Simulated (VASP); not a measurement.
# Br (Im-3m) in VASP: single point with LDA

Aim: the single point of Br with LDA.

Program: VASP 6.6.1. These are calculated values, not measurements. Logs are shortened: lines on timing, memory, paths and dates and some standing lists are left out, and cuts for length are marked.

### 1 The cell of the first run

It takes space group Im-3m (No. 229, cubic). The conventional cell has a = 3.618 Å, b = 3.618 Å, c = 3.618 Å, α = 90.00°, β = 90.00°, γ = 90.00°. Br (site symmetry m-3m) has 14 Br at 3.13 to 3.62 Å within 4.1 Å.

### 2 Single point, LDA

Contents of INCAR:

```
SYSTEM = Br
ALGO = Normal ; EDIFF = 1E-6
ENCUT = 500 ; GGA_COMPAT = .FALSE.
ISIF = 2 ; ISMEAR = -1
LASPH = .TRUE. ; LCHARG = .FALSE.
LREAL = .FALSE. ; LWAVE = .FALSE.
NBANDS = 10 ; NELM = 120
PREC = Accurate ; SIGMA = 0.05
```

Contents of KPOINTS:

```
k-points
0
G
  14 14 14
  0 0 0
```

Contents of POSCAR:

```
Br
1.0
   -1.8091096740      1.8091096740      1.8091096740
    1.8091096740     -1.8091096740      1.8091096740
    1.8091096740      1.8091096740     -1.8091096740
Br
1
Direct
    0.0000000000      0.0000000000      0.0000000000
```

Potentials or basis: VASP PAW LDA potentials, release 64 (Br).

The run is started by

```
> cat potpaw_LDA.64/Br/POTCAR > POTCAR
> mpirun -np 1 vasp_std > vasp.out
```

OUTCAR:

```text
SYSTEM = Br
   EDIFF = 1E-6
   ENCUT = 500
   ISIF = 2
   ISMEAR = -1
   LASPH = .TRUE.
   LREAL = .FALSE.
   NELM = 120
   PREC = Accurate

 ion  position               nearest neighbor table
   1  0.000  0.000  0.000-

  LATTYP: Found a body centered cubic cell.
 ALAT       =     3.6182193480

  Lattice vectors:

 A1 = (  -1.8091096740,   1.8091096740,   1.8091096740)
 A2 = (   1.8091096740,  -1.8091096740,   1.8091096740)
 A3 = (   1.8091096740,   1.8091096740,  -1.8091096740)

Analysis of symmetry for initial positions (statically):
=====================================================================
 Subroutine PRICEL returns:
 Original cell was already a primitive cell.

 Routine SETGRP: Setting up the symmetry group for a
 body centered cubic supercell.

 Subroutine GETGRP returns: Found 48 space group operations
 (whereof 48 operations were pure point group operations)
 out of a pool of 48 trial point group operations.

The static configuration has the point symmetry O_h .

Analysis of symmetry for dynamics (positions and initial velocities):
=====================================================================
 Subroutine PRICEL returns:
 Original cell was already a primitive cell.

 Routine SETGRP: Setting up the symmetry group for a
 body centered cubic supercell.

 Subroutine GETGRP returns: Found 48 space group operations
 (whereof 48 operations were pure point group operations)
 out of a pool of 48 trial point group operations.

The dynamic configuration has the point symmetry O_h .

 Subroutine INISYM returns: Found 48 space group operations
 (whereof 48 operations are pure point group operations),
 and found     1 'primitive' translations

----------------------------------------------------------------------------------------

                                     Primitive cell

  volume of cell :      23.6840

  direct lattice vectors                    reciprocal lattice vectors
    -1.809109674  1.809109674  1.809109674     0.000000000  0.276379043  0.276379043
     1.809109674 -1.809109674  1.809109674     0.276379043  0.000000000  0.276379043
     1.809109674  1.809109674 -1.809109674     0.276379043  0.276379043  0.000000000

  length of vectors
     3.133469872  3.133469872  3.133469872     0.390858991  0.390858991  0.390858991

  position of ions in fractional coordinates (direct lattice)
     0.000000000  0.000000000  0.000000000

  ion indices of the primitive-cell ions
   primitive index   ion index
                 1           1

----------------------------------------------------------------------------------------

 KPOINTS: k-points

Automatic generation of k-mesh.
 Grid dimensions read from file:
 generate k-points for:   14   14   14

 Generating k-lattice:

  Cartesian coordinates                     Fractional coordinates (reciprocal lattice)
     0.000000000  0.019741360  0.019741360     0.071428571  0.000000000  0.000000000
     0.019741360  0.000000000  0.019741360     0.000000000  0.071428571  0.000000000
     0.019741360  0.019741360  0.000000000     0.000000000  0.000000000  0.071428571

  Length of vectors
     0.027918499  0.027918499  0.027918499

  Shift w.r.t. Gamma in fractional coordinates (k-lattice)
     0.000000000  0.000000000  0.000000000

 Subroutine IBZKPT returns following result:
 ===========================================

 Found    104 irreducible k-points:

 Following reciprocal coordinates:
            Coordinates               Weight
  0.000000  0.000000  0.000000      1.000000
  0.071429  0.000000  0.000000     12.000000
  0.142857  0.000000  0.000000     12.000000
  0.214286  0.000000  0.000000     12.000000
  0.285714  0.000000  0.000000     12.000000
  0.357143  0.000000  0.000000     12.000000
[... 16 lines left out ...]
  0.285714  0.285714  0.000000     24.000000
  0.357143  0.285714 -0.000000     24.000000
 [... further k-points ...]
   k-points           NKPTS =    104   k-points in BZ     NKDIM =    104   number of bands    NBANDS=     10
   number of dos      NEDOS =    301   number of ions     NIONS =      1
   total plane-waves  NPLWV =  13824
   dimension x,y,z NGX =    24 NGY =   24 NGZ =   24
   dimension x,y,z NGXF=    48 NGYF=   48 NGZF=   48
   ions per type =               1
   NGX,Y,Z   is equivalent  to a cutoff of  12.73, 12.73, 12.73 a.u.
   NGXF,Y,Z  is equivalent  to a cutoff of  25.47, 25.47, 25.47 a.u.
 SYSTEM =  Br
   PREC   = accura    normal or accurate (medium, high low for compatibility)
   ISTART =      0    job   : 0-new  1-cont  2-samecut
   ICHARG =      2    charge: 1-file 2-atom 10-const
   ISPIN  =      1    spin polarized calculation?
   LNONCOLLINEAR =      F non collinear calculations
   LSORBIT =      F    spin-orbit coupling
   LASPH  =      T    aspherical Exc in radial PAW
   ENCUT  =  500.0 eV  36.75 Ry    6.06 a.u.   5.71  5.71  5.71*2*pi/ulx,y,z
   NELM   =    120;   NELMIN=  2; NELMDL= -5     # of ELM steps
   EDIFF  = 0.1E-05   stopping-criterion for ELM
   LREAL  =      F    real-space projection
   EDIFFG = 0.1E-04   stopping-criterion for IOM
   NSW    =      0    number of steps for IOM
   IBRION =     -1    ionic relax: 0-MD 1-quasi-New 2-CG
   NFREE  =      0    steps in history (QN), initial steepest desc. (CG)
   ISIF   =      2    stress and relaxation
   ISYM   =      2    0-nonsym 1-usesym 2-fastsym
   POTIM  = 0.5000    time-step for ionic-motion
   TEBEG  =    0.0;   TEEND  =   0.0 temperature during run
   PSTRESS=    0.0 pullay stress
   NELECT =       7.0000    total number of electrons
   NUPDOWN=      -1.0000    fix difference up-down
   EMIN   =  10.00;   EMAX   =-10.00  energy-range for DOS
   EFERMI =   0.00;   METHOD = LEGACY
   ISMEAR =    -1;   SIGMA  =   0.05  broadening in eV -4-tet -1-fermi 0-gaus
   EFERMI_NEDOS =   21; number of points for ismear=-14 and -15
   IALGO  =     38    algorithm
   IMIX   =      4    mixing-type and parameters
     AMIX     =   0.40;   BMIX     =  1.00
     AMIX_MAG =   1.60;   BMIX_MAG =  1.00
  volume/ion in A,a.u.               =      23.68       159.83
  Fermi-wavevector in a.u.,A,eV,Ry     =   1.090492  2.060732 16.179688  1.189174
  Thomas-Fermi vector in A             =   2.226718
   LORBIT       =      0    0 simple, 1 ext, 2 COOP (PROOUT), +10 PAW based schemes
   GGA     = CA    functional components
   LHFCALC =     F    Hartree Fock is set to
   AEXX    =    0.0000 exact exchange contribution
   IVDW    =     0    specifies the selected vdW correction
   LEPSILON=     F    determine dielectric tensor
   LRPA    =     F    only Hartree local field effects (RPA)
 non-spin polarized calculation
  energy-cutoff  :      500.00
  volume of cell :       23.68
 maximum number of plane-waves:       616
   NGX = 11   NGY = 11   NGZ = 11

 number of electron       6.9999998 magnetization

 Free energy of the ion-electron system (eV)
  ---------------------------------------------------
  ext. energy  EPLUGINS =         0.00000000
  ---------------------------------------------------
  free energy    TOTEN  =        -1.64958354 eV

  energy without entropy =       -1.63380205  energy(sigma->0) =       -1.64169279

 E-fermi :   2.9264     XC(G=0): -10.1399

 val. band max:        2.8727936404   @ k =  -0.1429   0.2143   0.0714
 cond. band min:       2.9270406480   @ k =   0.2857   0.2143   0.0000
 fundamental gap:      0.0542470076
 Fermi energy:         2.9263657264

 k-point     1 :       0.0000    0.0000    0.0000
  band No.  band energies     occupation
      1     -13.2402      2.00000
      2       3.8335      0.00000
      3       3.8335      0.00000
      4       3.8335      0.00000
      5      11.1360      0.00000
      6      15.5788      0.00000
      7      15.5788      0.00000
      8      15.5788      0.00000
      9      18.3596      0.00000
     10      18.3596      0.00000

 k-point     2 :       0.0714    0.0000    0.0000
  band No.  band energies     occupation
      1     -13.1686      2.00000
      2       3.3742      0.00026
      3       3.7144      0.00000
      4       3.8162      0.00000
      5      11.5417      0.00000
      6      15.2444      0.00000
      7      15.4033      0.00000
      8      15.9068      0.00000
      9      17.6794      0.00000
     10      18.1525      0.00000

 k-point     3 :       0.1429    0.0000    0.0000
  band No.  band energies     occupation
      1     -12.9599      2.00000
      2       2.2741      2.00000
      3       3.4027      0.00015
      4       3.7672      0.00000
      5      12.2366      0.00000
      6      14.5201      0.00000
      7      14.9641      0.00000
      8      16.8439      0.00000
      9      17.4836      0.00000
     10      17.8649      0.00000

 k-point     4 :       0.2143    0.0000    0.0000
  band No.  band energies     occupation
      1     -12.6333      2.00000
      2       0.9430      2.00000
      3       2.9986      0.38194
      4       3.6945      0.00000
      5      12.0710      0.00000
      6      13.7519      0.00000
      7      15.3812      0.00000
      8      17.7955      0.00000
      9      18.0943      0.00000
     10      18.2851      0.00000
[... 222 lines left out ...]
 k-point    22 :       0.3571    0.2143   -0.0000
  band No.  band energies     occupation
      1     -11.1902      2.00000
      2      -1.8659      2.00000
      3       0.3003      2.00000
      4       2.8648      1.54789
      5      11.7239      0.00000
      6      13.8052      0.00000
      7      16.6841      0.00000
      8      18.6321      0.00000
      9      21.6595      0.00000
     10      24.2790      0.00000

 k-point    23 :       0.2857    0.2857    0.0000
  band No.  band energies     occupation
      1     -11.1681      2.00000
      2      -1.5612      2.00000
      3      -0.1868      2.00000
      4       2.8209      1.78353
      5      12.0008      0.00000
      6      14.1597      0.00000
      7      16.1719      0.00000
      8      19.1689      0.00000
      9      20.8343      0.00000
     10      24.5320      0.00000

 k-point    24 :       0.3571    0.2857   -0.0000
  band No.  band energies     occupation
      1     -11.0877      2.00000
      2      -1.4361      2.00000
      3      -0.6031      2.00000
      4       2.7859      1.88625
      5      12.0265      0.00000
      6      14.5875      0.00000
      7      15.7108      0.00000
      8      19.6184      0.00000
      9      21.0126      0.00000
     10      24.4726      0.00000

 [... further k-points ...]

------------------------ aborting loop because EDIFF is reached ----------------------------------------

  FORCE on cell =-STRESS in cart. coord.  units (eV):
  Direction    XX          YY          ZZ          XY          YZ          ZX
  --------------------------------------------------------------------------------------
  -------------------------------------------------------------------------------------
  Total       -0.1207499     -0.1207499     -0.1207499      0.0000000      0.0000000     -0.0000000
  in kB       -8.1685048     -8.1685048     -8.1685048      0.0000000      0.0000000     -0.0000000
  external PRESSURE =      -8.1685048 kB  Pullay stress =       0.0000000 kB

 VOLUME and BASIS-vectors are now :
 -----------------------------------------------------------------------------
  energy-cutoff  :      500.00
  volume of cell :       23.68
      direct lattice vectors                 reciprocal lattice vectors
    -1.809109674  1.809109674  1.809109674     0.000000000  0.276379043  0.276379043
     1.809109674 -1.809109674  1.809109674     0.276379043  0.000000000  0.276379043
     1.809109674  1.809109674 -1.809109674     0.276379043  0.276379043  0.000000000

 POSITION                                       TOTAL-FORCE (eV/Angst)
 -----------------------------------------------------------------------------------
      0.00000      0.00000      0.00000         0.000000      0.000000      0.000000
 -----------------------------------------------------------------------------------
    total drift:                                0.000000     -0.000000     -0.000000

  FREE ENERGIE OF THE ION-ELECTRON SYSTEM (eV)
  ---------------------------------------------------
  free  energy   TOTEN  =        -1.6495835406 eV

  energy  without entropy=       -1.6338020454  energy(sigma->0) =       -1.64169279
```

Wall time 6.9 s (1 thread of Intel Xeon 8481C, shared host); peak memory 0.14 GiB.

Results:

| Quantity | Value |
| --- | --- |
| Free energy | -1.6496 eV |
| Pressure | -0.8 GPa |
| Band gap on the k mesh | zero (an odd number of electrons rules out a gap without spin polarisation) |

Levels at points of the mesh, in eV from the Fermi level:
```csv
k point,band 1,band 2,band 3,band 4,band 5,band 6,band 7,band 8,band 9
"(0.00, 0.00, 0.00)",-16.17,0.91,0.91,0.91,8.21,12.65,12.65,12.65,15.43
"(0.50, 0.00, 0.00)",-14.28,-5.45,-0.94,0.54,7.17,9.27,16.85,16.97,17.28
"(0.50, 0.50, 0.50)",-13.09,-3.09,-3.09,-3.09,5.65,5.65,20.78,20.78,20.78
```

Caveat: an odd number of electrons without spin polarisation forces a metal; a magnetic or distorted state may lie lower.

The gap in the log of VASP goes by the Fermi energy; the results here count the filled bands.